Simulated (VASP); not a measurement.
Set up this calculation in VASP 6.6.1, as the native input.

```
Task                   : single point
Functional             : PBE
Potentials or basis    : VASP PAW PBE potentials, release 64 (Pa, Te)
Cutoff                 : 500 eV
k mesh                 : 4 × 4 × 8
Occupations            : gaussian, width 0.05 eV
Spin                   : collinear spin
Starting moments       : [0.94, 0.94, 0.0, 0.0, 0.0, 0.0] μB
Dipole correction      : no
Further INCAR settings : ALGO = Normal; EDIFF = 1e-06; NBANDS = 38
```

The structure of PaTe2 lies in POSCAR:

```
PaTe2
1.0
    7.4449815151      0.0000000000      0.0000033365
    0.0000000000      7.4449815151      0.0000000000
   -0.0000019464      0.0000000000      4.3431414592
Pa Te
2 4
Direct
    0.0000000000      0.0000000000      0.0000000000
    0.5000000000      0.5000000000      0.5000000000
    0.2952267022      0.2952267022      0.0000000000
    0.7952267022      0.2047732978      0.5000000000
    0.2047732978      0.7952267022      0.5000000000
    0.7047732978      0.7047732978      0.0000000000
```

These files were run (other wordings do the same):

INCAR

```
SYSTEM = PaTe2
  PREC = Accurate
  ENCUT = 500
  EDIFF = 1E-6
  ISMEAR = 0
  SIGMA = 0.05
  LREAL = .FALSE.
  LASPH = .TRUE.
  NELM = 200
  ALGO = Normal
  ISIF = 2
  LWAVE = .FALSE.
  LCHARG = .TRUE.
  ISPIN = 2
  MAGMOM = 0.94 0.94 0 0 0 0
  LORBIT = 11
  LMAXMIX = 6
  GGA = PE
  LELF = .TRUE.
  LVHAR = .TRUE.
  NBANDS = 38
  GGA_COMPAT = .FALSE.
```

KPOINTS

```
Automatic mesh
0
G
  4 4 8
  0 0 0
```

Potentials or basis: VASP PAW PBE potentials, release 64 (Pa, Te).

Command:

```bash
$ cat potpaw_PBE.64/Pa/POTCAR potpaw_PBE.64/Te/POTCAR > POTCAR
$ mpirun -np 1 vasp_std > vasp.out
```

It gave:

```yaml
Pressure: -0.8 GPa
Largest_force: 0.004 eV/Å
Band_gap_on_the_k_mesh: zero (filled and empty bands overlap)
Net_moment: 2.00 μB per cell
Site_moments: Pa +0.96; Te -0.04 μB
Valence_electrons_inside_the_program's_atomic_spheres: Pa 10.43; Te 3.46
```

Caveat: spin-orbit coupling is left out, which moves the levels of the heavy elements.

Run time: 23 min on 1 thread of Intel Xeon 8259CL, on a shared host, peak memory 0.63 GiB.
